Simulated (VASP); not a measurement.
Here is a VASP 6.6.1 calculation.

The input INCAR:

```
PREC = Accurate ; ENCUT = 520
EDIFF = 1E-7 ; ISMEAR = 0
SIGMA = 0.1 ; LREAL = False
LASPH = True ; NELM = 60
ALGO = Normal ; ISIF = 2
LWAVE = False ; LCHARG = True
LDIPOL = True ; IDIPOL = 3
DIPOL = 0.5 0.5 0.361 ; GGA = PE
IVDW = 12 ; LELF = True
LVHAR = True ; LVACPOTAV = True
NBANDS = 32
```

File KPOINTS:

```
Automatic mesh
0
Gamma
  6 6 1
```

File POSCAR:

```
Ga2Sb2CO
1.0
    4.3343814621      0.0000000000      0.0000000000
   -2.1671907311      3.7536844559      0.0000000000
    0.0000000000      0.0000000000     23.3197422777
Sb Ga O C
2 2 1 1
Direct
    0.0000000000      0.0000000000      0.1715284823
    0.3333333333      0.6666666667      0.3301590654
    0.3333333333      0.6666666667      0.2094685204
    0.6666666667      0.3333333333      0.3632005095
    1.5555555556      0.5555555556      0.5218643557
    1.5555555556      0.5555555556      0.5711787943
```

Potentials or basis: VASP PAW PBE potentials, release 64 (Sb, Ga_d, O, C).

Command:

```bash
$ cat potpaw_PBE.64/Sb/POTCAR potpaw_PBE.64/Ga_d/POTCAR potpaw_PBE.64/O/POTCAR potpaw_PBE.64/C/POTCAR > POTCAR
$ mpirun -np 1 vasp_std > vasp.out
```

Task: Estimate the dispersion energy per atom.

Result: -0.162 eV.

Task: Predict the band gap on the k mesh.

Result: 0.05 eV (least direct gap 0.13 eV).

Task: Estimate the largest force.

Result: 0.715 eV/Å.

Forces in eV/Å, atoms in the order of the input:
```
Sb  -0.002  0.001  0.172
Sb   0.002 -0.001 -0.016
Ga   0.000  0.000 -0.149
Ga  -0.001  0.000  0.015
O    0.001  0.002  0.693
C    0.000 -0.001 -0.715
```

Caveat: spin-orbit coupling is left out, which moves the levels of the heavy elements.

Run time: the PBE+D3(BJ) single point behind this (6 atoms in its input) took 8.1 min (wall time) on one MPI rank of Intel Xeon Platinum 8175M (Skylake/Cascade Lake). The host was shared with other jobs.
